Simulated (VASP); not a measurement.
Runs of VASP 6.6.1 on Mn. The structure is that of space group Fm-3m (No. 225), or close to it. The cells are those of the table. This isn't the form of Mn at room conditions, which is a 58-atom cubic cell.

| spin | cell | k mesh | gap on the mesh (eV) | pressure (GPa) | moment (μB) |
| --- | --- | --- | --- | --- | --- |
| collinear, ferromagnetic start | a = 2.478 Å, angles 120.0, 120.0, 90.0°, 1 atom | 10 × 10 × 10 | none | -0.2 | (b) |
| off | a = 2.477 Å, angles 60.0°, 1 atom | 26 × 26 × 26 | none | (a) | - |
| collinear, ferromagnetic start | a = 2.685 Å, angles 60.0°, 1 atom | 8 × 8 × 8 | none | -27.5 | 1.64 |
| collinear, ferromagnetic start | a = 2.712 Å, angles 122.4, 122.4, 85.8°, 1 atom | 10 × 10 × 10 | none | -28.2 | 1.53 |

Alike in all rows: task single point; level PBE; potentials or basis VASP PAW PBE potentials, release 64 (Mn_pv); cutoff (eV) 500; smearing gaussian 0.1 eV.

Q: Estimate the missing entries.

A: (a) -0.3; (b) 0.08.

Caveats: the cell stands under tension (at least some runs).

A gap of «none» marks levels without a gap at the run's occupations.

Run times: 4 timed runs behind this (PBE single point) took 7.1 to 26 s of wall time each, on one MPI rank of Intel Xeon 6975P-C (Granite Rapids). Launch command: `mpirun -np 1 vasp_std > vasp.out`. The hosts were shared with other jobs.
